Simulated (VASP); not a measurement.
# Si2Ni (Fm-3m) in VASP: a series of runs

Si2Ni is run at these levels: PBE; tasks: single point.

All numbers are computed with VASP 6.6.1; they aren't measurements. Logs are shortened: lines on timing, memory, paths and dates and some standing lists are left out, and cuts for length are marked.

### Step 1. The cell of the first run

Symmetry: Fm-3m, No. 225, cubic system. The conventional cell has a = 5.449 Å, b = 5.449 Å, c = 5.449 Å, α = 90.00°, β = 90.00°, γ = 90.00°. Within 3.1 Å of Si (site symmetry -43m) lie 4 Ni at 2.36 Å and 6 Si at 2.72 Å. Within 3.1 Å of Ni (site symmetry m-3m) lie 8 Si at 2.36 Å.

### Step 2. Single point, PBE, collinear spin, ferromagnetic start

Contents of INCAR:

```
PREC = Accurate ; ENCUT = 600
EDIFF = 1E-6 ; ISMEAR = -1
SIGMA = 0.05 ; LREAL = False
LASPH = True ; NELM = 200
ALGO = Normal ; ISIF = 2
LWAVE = False ; LCHARG = True
ISPIN = 2 ; MAGMOM = 0 0 1.5
LORBIT = 11 ; LMAXMIX = 4
GGA = PE ; LELF = True
LVHAR = True ; NBANDS = 20
GGA_COMPAT = False
```

Contents of KPOINTS:

```
regular mesh
0
Gamma
  6 6 6
```

Contents of POSCAR:

```
Si2Ni
1.0
    0.0000000000      2.7244558965      2.7244558965
    2.7244558965      0.0000000000      2.7244558965
    2.7244558965      2.7244558965      0.0000000000
Si Ni
2 1
Direct
    0.2500000000      0.2500000000      0.2500000000
    0.7500000000      0.7500000000      0.7500000000
    0.0000000000      0.0000000000      0.0000000000
```

Potentials or basis: VASP PAW PBE potentials, release 64 (Si, Ni).

Launch:

```bash
cat potpaw_PBE.64/Si/POTCAR potpaw_PBE.64/Ni/POTCAR > POTCAR
mpirun -np 1 vasp_std > vasp.out
```

OUTCAR:

```text
PREC = Accurate
   ENCUT = 600
   EDIFF = 1E-6
   ISMEAR = -1
   LREAL = False
   LASPH = True
   NELM = 200
   ISIF = 2
   ISPIN = 2
   LORBIT = 11
   GGA = PE

 ion  position               nearest neighbor table
   1  0.250  0.250  0.250-   3 2.36   3 2.36   3 2.36   3 2.36   2 2.72   2 2.72   2 2.72   2 2.72
                             2 2.72   2 2.72
   2  0.750  0.750  0.750-   3 2.36   3 2.36   3 2.36   3 2.36   1 2.72   1 2.72   1 2.72   1 2.72
                             1 2.72   1 2.72
   3  0.000  0.000  0.000-   2 2.36   2 2.36   2 2.36   1 2.36   2 2.36   1 2.36   1 2.36   1 2.36

  LATTYP: Found a face centered cubic cell.
 ALAT       =     5.4489117930

  Lattice vectors:

 A1 = (   0.0000000000,   2.7244558965,   2.7244558965)
 A2 = (   2.7244558965,   0.0000000000,   2.7244558965)
 A3 = (   2.7244558965,   2.7244558965,   0.0000000000)

Analysis of symmetry for initial positions (statically):
=====================================================================
 Subroutine PRICEL returns:
 Original cell was already a primitive cell.

 Routine SETGRP: Setting up the symmetry group for a
 face centered cubic supercell.

 Subroutine GETGRP returns: Found 48 space group operations
 (whereof 48 operations were pure point group operations)
 out of a pool of 48 trial point group operations.

The static configuration has the point symmetry O_h .

Analysis of symmetry for dynamics (positions and initial velocities):
=====================================================================
 Subroutine PRICEL returns:
 Original cell was already a primitive cell.

 Routine SETGRP: Setting up the symmetry group for a
 face centered cubic supercell.

 Subroutine GETGRP returns: Found 48 space group operations
 (whereof 48 operations were pure point group operations)
 out of a pool of 48 trial point group operations.

The dynamic configuration has the point symmetry O_h .

Analysis of structural, dynamic, and magnetic symmetry:
=====================================================================
 Subroutine PRICEL returns:
 Original cell was already a primitive cell.

 Routine SETGRP: Setting up the symmetry group for a
 face centered cubic supercell.

 Subroutine GETGRP returns: Found 48 space group operations
 (whereof 48 operations were pure point group operations)
 out of a pool of 48 trial point group operations.

The overall configuration has the point symmetry O_h .

 Subroutine INISYM returns: Found 48 space group operations
 (whereof 48 operations are pure point group operations),
 and found     1 'primitive' translations

----------------------------------------------------------------------------------------

                                     Primitive cell

  volume of cell :      40.4454

  direct lattice vectors                    reciprocal lattice vectors
     0.000000000  2.724455896  2.724455896    -0.183522883  0.183522883  0.183522883
     2.724455896  0.000000000  2.724455896     0.183522883 -0.183522883  0.183522883
     2.724455896  2.724455896  0.000000000     0.183522883  0.183522883 -0.183522883

  length of vectors
     3.852962479  3.852962479  3.852962479     0.317870957  0.317870957  0.317870957

  position of ions in fractional coordinates (direct lattice)
     0.250000000  0.250000000  0.250000000
     0.750000000  0.750000000  0.750000000
     0.000000000  0.000000000  0.000000000

  ion indices of the primitive-cell ions
   primitive index   ion index
                 1           1
                 2           2
                 3           3

----------------------------------------------------------------------------------------

 KPOINTS: regular mesh

Automatic generation of k-mesh.
 Grid dimensions read from file:
 generate k-points for:    6    6    6

 Generating k-lattice:

  Cartesian coordinates                     Fractional coordinates (reciprocal lattice)
    -0.030587147  0.030587147  0.030587147     0.166666667  0.000000000  0.000000000
     0.030587147 -0.030587147  0.030587147     0.000000000  0.166666667  0.000000000
     0.030587147  0.030587147 -0.030587147     0.000000000  0.000000000  0.166666667

  Length of vectors
     0.052978493  0.052978493  0.052978493

  Shift w.r.t. Gamma in fractional coordinates (k-lattice)
     0.000000000  0.000000000  0.000000000

 Subroutine IBZKPT returns following result:
 ===========================================

 Found     16 irreducible k-points:

 Following reciprocal coordinates:
            Coordinates               Weight
  0.000000  0.000000  0.000000      1.000000
  0.166667  0.000000  0.000000      8.000000
  0.333333  0.000000  0.000000      8.000000
  0.500000  0.000000  0.000000      4.000000
  0.166667  0.166667  0.000000      6.000000
  0.333333  0.166667  0.000000     24.000000
[... 8 lines left out ...]
 -0.333333  0.333333  0.166667     24.000000
 -0.333333  0.500000  0.166667     12.000000
   k-points           NKPTS =     16   k-points in BZ     NKDIM =     16   number of bands    NBANDS=     20
   number of dos      NEDOS =    301   number of ions     NIONS =      3
   total plane-waves  NPLWV =  32768
   dimension x,y,z NGX =    32 NGY =   32 NGZ =   32
   dimension x,y,z NGXF=    64 NGYF=   64 NGZF=   64
   ions per type =               2   1
   NGX,Y,Z   is equivalent  to a cutoff of  13.81, 13.81, 13.81 a.u.
   NGXF,Y,Z  is equivalent  to a cutoff of  27.61, 27.61, 27.61 a.u.
 SYSTEM =  unknown system
   PREC   = accura    normal or accurate (medium, high low for compatibility)
   ISTART =      0    job   : 0-new  1-cont  2-samecut
   ICHARG =      2    charge: 1-file 2-atom 10-const
   ISPIN  =      2    spin polarized calculation?
   LNONCOLLINEAR =      F non collinear calculations
   LSORBIT =      F    spin-orbit coupling
   LASPH  =      T    aspherical Exc in radial PAW
   ENCUT  =  600.0 eV  44.10 Ry    6.64 a.u.   7.70  7.70  7.70*2*pi/ulx,y,z
   NELM   =    200;   NELMIN=  2; NELMDL= -5     # of ELM steps
   EDIFF  = 0.1E-05   stopping-criterion for ELM
   LREAL  =      F    real-space projection
   EDIFFG = 0.1E-04   stopping-criterion for IOM
   NSW    =      0    number of steps for IOM
   IBRION =     -1    ionic relax: 0-MD 1-quasi-New 2-CG
   NFREE  =      0    steps in history (QN), initial steepest desc. (CG)
   ISIF   =      2    stress and relaxation
   ISYM   =      2    0-nonsym 1-usesym 2-fastsym
   POTIM  = 0.5000    time-step for ionic-motion
   TEBEG  =    0.0;   TEEND  =   0.0 temperature during run
   PSTRESS=    0.0 pullay stress
   NELECT =      18.0000    total number of electrons
   NUPDOWN=      -1.0000    fix difference up-down
   EMIN   =  10.00;   EMAX   =-10.00  energy-range for DOS
   EFERMI =   0.00;   METHOD = LEGACY
   ISMEAR =    -1;   SIGMA  =   0.05  broadening in eV -4-tet -1-fermi 0-gaus
   EFERMI_NEDOS =   21; number of points for ismear=-14 and -15
   IALGO  =     38    algorithm
   IMIX   =      4    mixing-type and parameters
     AMIX     =   0.40;   BMIX     =  1.00
     AMIX_MAG =   1.60;   BMIX_MAG =  1.00
  volume/ion in A,a.u.               =      13.48        90.98
  Fermi-wavevector in a.u.,A,eV,Ry     =   1.249902  2.361972 21.255762  1.562254
  Thomas-Fermi vector in A             =   2.383921
   LORBIT       =     11    0 simple, 1 ext, 2 COOP (PROOUT), +10 PAW based schemes
   GGA     = PE    functional components
   LHFCALC =     F    Hartree Fock is set to
   AEXX    =    0.0000 exact exchange contribution
   IVDW    =     0    specifies the selected vdW correction
   LEPSILON=     F    determine dielectric tensor
   LRPA    =     F    only Hartree local field effects (RPA)
 spin polarized calculation
  energy-cutoff  :      600.00
  volume of cell :       40.45
 maximum number of plane-waves:      1363
   NGX = 15   NGY = 15   NGZ = 15

 number of electron      17.9999997 magnetization       0.0004231

 number of electron      17.9999997 magnetization      -0.0002689

 Free energy of the ion-electron system (eV)
  ---------------------------------------------------
  ext. energy  EPLUGINS =         0.00000000
  ---------------------------------------------------
  free energy    TOTEN  =       -17.37330774 eV

  energy without entropy =      -17.36521015  energy(sigma->0) =      -17.36925895

 E-fermi :  10.1517     XC(G=0): -11.4782

 val. band max:       10.0872700516   @ k =   0.5000   0.3333   0.0000
 cond. band min:      10.1864405399   @ k =   0.1667   0.1667   0.0000
 fundamental gap:      0.0991704883
 Fermi energy:        10.1517370015

 spin component 1

 k-point     1 :       0.0000    0.0000    0.0000
  band No.  band energies     occupation
      1      -3.5232      1.00000
      2       5.0734      1.00000
      3       5.0734      1.00000
      4       5.0734      1.00000
      5       6.7495      1.00000
      6       6.7495      1.00000
[... 12 lines left out ...]
     19      19.2060      0.00000
[... 328 lines left out ...]
      3       2.7464      1.00000
      4       4.2125      1.00000
      5       6.2971      1.00000
      6       6.6190      1.00000
[... 12 lines left out ...]
     19      23.4989      0.00000
     20      25.5044      0.00000
 Fermi energy:        10.1517370015

 spin component 2

 k-point     1 :       0.0000    0.0000    0.0000
  band No.  band energies     occupation
      1      -3.5233      1.00000
      2       5.0734      1.00000
      3       5.0734      1.00000
      4       5.0734      1.00000
      5       6.7497      1.00000
      6       6.7497      1.00000
[... 12 lines left out ...]
     19      19.2060      0.00000
[... 329 lines left out ...]
      4       4.2124      1.00000
      5       6.2970      1.00000
      6       6.6189      1.00000
[... 12 lines left out ...]
     19      23.4988      0.00000
     20      25.5044      0.00000

------------------------ aborting loop because EDIFF is reached ----------------------------------------

  FORCE on cell =-STRESS in cart. coord.  units (eV):
  Direction    XX          YY          ZZ          XY          YZ          ZX
  --------------------------------------------------------------------------------------
  -------------------------------------------------------------------------------------
  Total       -0.0056380     -0.0056380     -0.0056380     -0.0000000     -0.0000000      0.0000000
  in kB       -0.2233397     -0.2233397     -0.2233397     -0.0000000     -0.0000000      0.0000000
  external PRESSURE =      -0.2233397 kB  Pullay stress =       0.0000000 kB

 VOLUME and BASIS-vectors are now :
 -----------------------------------------------------------------------------
  energy-cutoff  :      600.00
  volume of cell :       40.45
      direct lattice vectors                 reciprocal lattice vectors
     0.000000000  2.724455896  2.724455896    -0.183522883  0.183522883  0.183522883
     2.724455896  0.000000000  2.724455896     0.183522883 -0.183522883  0.183522883
     2.724455896  2.724455896  0.000000000     0.183522883  0.183522883 -0.183522883

 POSITION                                       TOTAL-FORCE (eV/Angst)
 -----------------------------------------------------------------------------------
      1.36223      1.36223      1.36223         0.000000      0.000000     -0.000000
      4.08668      4.08668      4.08668        -0.000000     -0.000000      0.000000
      0.00000      0.00000      0.00000         0.000000      0.000000     -0.000000
 -----------------------------------------------------------------------------------
    total drift:                                0.000000     -0.000000      0.000000

  FREE ENERGIE OF THE ION-ELECTRON SYSTEM (eV)
  ---------------------------------------------------
  free  energy   TOTEN  =       -17.3733077439 eV

  energy  without entropy=      -17.3652101494  energy(sigma->0) =      -17.36925895

 total charge

# of ion       s       p       d       tot
------------------------------------------
    1        0.748   0.826   0.000   1.575
    2        0.748   0.826   0.000   1.575
    3        0.546   0.758   8.445   9.749
--------------------------------------------------
tot          2.043   2.411   8.445  12.898

 magnetization (x)

# of ion       s       p       d       tot
------------------------------------------
    1       -0.000  -0.000   0.000  -0.000
    2       -0.000  -0.000   0.000  -0.000
    3       -0.000  -0.000   0.000   0.000
--------------------------------------------------
tot         -0.000  -0.000   0.000  -0.000
```

Wall time 44 s (1 thread of Intel Xeon (Emerald Rapids), shared host); peak memory 0.2 GiB.

What came out:

| Property | Result |
| --- | --- |
| Free energy | -17.3733 eV |
| Pressure | 0.0 GPa |
| Band gap on the k mesh | zero (filled and empty bands overlap) |
| Net moment | 0.00 μB per cell |
| Valence electrons inside the program's atomic spheres | Si 1.57; Ni 9.75 |

Levels at points of the mesh, in eV from the Fermi level:
Spin up:
```
           k point  band 7  band 8  band 9  band 10  band 11  band 12
(0.00, 0.00, 0.00)   -0.53    1.64    1.64     1.64     2.28     2.28
(0.50, 0.00, 0.00)   -3.22   -1.43   -1.43     1.70     1.76     1.76
(0.50, 0.50, 0.00)   -3.50   -3.34   -3.01    -0.47     1.43     7.70
```
Spin down:
```csv
k point,band 7,band 8,band 9,band 10,band 11,band 12
"(0.00, 0.00, 0.00)",-0.53,1.64,1.64,1.64,2.28,2.28
"(0.50, 0.00, 0.00)",-3.22,-1.43,-1.43,1.70,1.76,1.76
"(0.50, 0.50, 0.00)",-3.50,-3.34,-3.01,-0.47,1.43,7.70
```

Caveat: the moments typed at the start vanished in this run.

(Continued in part 2 of 2.)

The gap in the log of VASP goes by the Fermi energy; the results here count the filled bands.